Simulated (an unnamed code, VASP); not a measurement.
Two plane-wave programs on Al4N5

The input INCAR:

```
SYSTEM = Al4N5
ALGO     = Normal         ! electronic algorithm
DIPOL    = 0.5 0.5 0.289
EDIFF    = 1E-6           ! SCF threshold, eV
ENCUT    = 520            ! plane-wave cutoff, eV
GGA      = PE             ! functional
IDIPOL   = 3            
ISIF     = 2              ! what is computed and relaxed
ISMEAR   = 0              ! smearing method
IVDW     = 12             ! dispersion correction
LASPH    = .TRUE.         ! aspherical terms in the spheres
LCHARG   = .TRUE.         ! write CHGCAR
LDIPOL   = .TRUE.       
LELF     = .TRUE.         ! ELF
LREAL    = Auto         
LVACPOTAV= .TRUE.       
LVHAR    = .TRUE.       
LWAVE    = .FALSE.        ! write WAVECAR
NBANDS   = 52             ! bands
NELM     = 60             ! most SCF steps
PREC     = Accurate       ! precision mode
SIGMA    = 0.05           ! smearing width, eV
```

File KPOINTS:

```
k-points
0
G
  5 6 1
  0 0 0
```

The input POSCAR:

```
Al4N5
1.0
    6.2178777932      0.0000000000      0.0000000000
    0.0000000000      4.9778062151      0.0000000000
    0.0000000000      0.0000000000     22.0612415661
Al N
8 10
Direct
    0.0000000000      0.9984444684      0.1813134582
    0.5000000000      0.9984444684      0.1813134582
    0.2500000000      0.4984444684      0.2219944576
    0.7500000000      0.4984444684      0.2219944576
    0.2500000000      0.9927115344      0.3083994001
    0.7500000000      0.9927115344      0.3083994001
    0.0000000000      0.4640676885      0.3340308200
    0.5000000000      0.4640676885      0.3340308200
    0.0000000000      0.6165555316      0.1813134582
    0.5000000000      0.6165555316      0.1813134582
    0.2500000000      0.1165555316      0.2219944576
    0.7500000000      0.1165555316      0.2219944576
    0.2500000000      0.6144481599      0.3071137031
    0.7500000000      0.6144481599      0.3071137031
    0.0000000000      0.1109285761      0.3427387141
    0.5000000000      0.1109285761      0.3427387141
    0.0000000000      0.3609285761      0.4741909713
    0.0000000000      0.3609285761      0.5240521723
```

Input for the unnamed code:

```yaml
crystal:
  lattice:
    - [6.2178777932, 0.0, 0.0]
    - [0.0, 4.9778062151, 0.0]
    - [0.0, 0.0, 22.0612415661]
  atoms:
    - { symbol: Al, position: [0.0, 0.9984444684, 0.1813134582] }
    - { symbol: Al, position: [0.5, 0.9984444684, 0.1813134582] }
    - { symbol: "N", position: [0.0, 0.6165555316, 0.1813134582] }
    - { symbol: "N", position: [0.5, 0.6165555316, 0.1813134582] }
    - { symbol: Al, position: [0.25, 0.4984444684, 0.2219944576] }
    - { symbol: Al, position: [0.75, 0.4984444684, 0.2219944576] }
    - { symbol: "N", position: [0.25, 0.1165555316, 0.2219944576] }
    - { symbol: "N", position: [0.75, 0.1165555316, 0.2219944576] }
    - { symbol: Al, position: [0.25, 0.9927115344, 0.3083994001] }
    - { symbol: Al, position: [0.75, 0.9927115344, 0.3083994001] }
    - { symbol: "N", position: [0.25, 0.6144481599, 0.3071137031] }
    - { symbol: "N", position: [0.75, 0.6144481599, 0.3071137031] }
    - { symbol: Al, position: [0.0, 0.4640676885, 0.33403082] }
    - { symbol: Al, position: [0.5, 0.4640676885, 0.33403082] }
    - { symbol: "N", position: [0.0, 0.1109285761, 0.3427387141] }
    - { symbol: "N", position: [0.5, 0.1109285761, 0.3427387141] }
    - { symbol: "N", position: [0.0, 0.3609285761, 0.4741909713] }
    - { symbol: "N", position: [0.0, 0.3609285761, 0.5240521723] }
basis:
  ecutwfc: 420
kpoints:
  mp_grid: { grid: [5, 6, 1] }
hamiltonian:
  xc: pbe
  pseudopotentials: { kind: paw, paw: { folder: soft_1 } }
  dispersion: d3bj
scf:
  occupations: { method: gaussian, width: 0.05 }
output:
  forces: true
  eigenvalues: true
efield:
  axis: 3
  dipole_correction: true
  ramp_width: 0.04
```

Alike in both runs: task single point; functional PBE; dispersion D3(BJ); k mesh 5 × 6 × 1; occupations gaussian, width 0.05 eV; no spin polarisation.

|  | VASP | unnamed code |
| --- | --- | --- |
| version | VASP 6.6.1 | unnamed code |
| potentials or method | VASP PAW PBE potentials, release 64 (Al, N) | scalar-relativistic, plane waves, PAW |
| plane-wave cutoff (eV) | 520 | 420 |
| valence electrons in the cell | 74 | 74 |

```tsv
	VASP	unnamed code	unnamed code less VASP
gap on the k mesh at the Fermi level (eV)	1.46	1.46	+0.008
least direct gap on the mesh (eV)	1.47	1.47	+0.005
rms of the force components (eV/Å)	0.815	0.712	-0.1029
```

Noted on VASP's run: the standard files for N, O and F lose accuracy on very short bonds.

How long it took:

- unnamed code: 133 s of wall time on 1 thread of an Arm Neoverse N1, started by `dft run input.yaml --threads 1 --pin off --max-ram 3072MiB --backend cpu --events-out ev --progress --plain --runs-dir out`.

Each run was timed once on a shared host, so it is rough. A time includes anything else that the run computed. The unnamed code was a development build. These times show the scale of the cost.
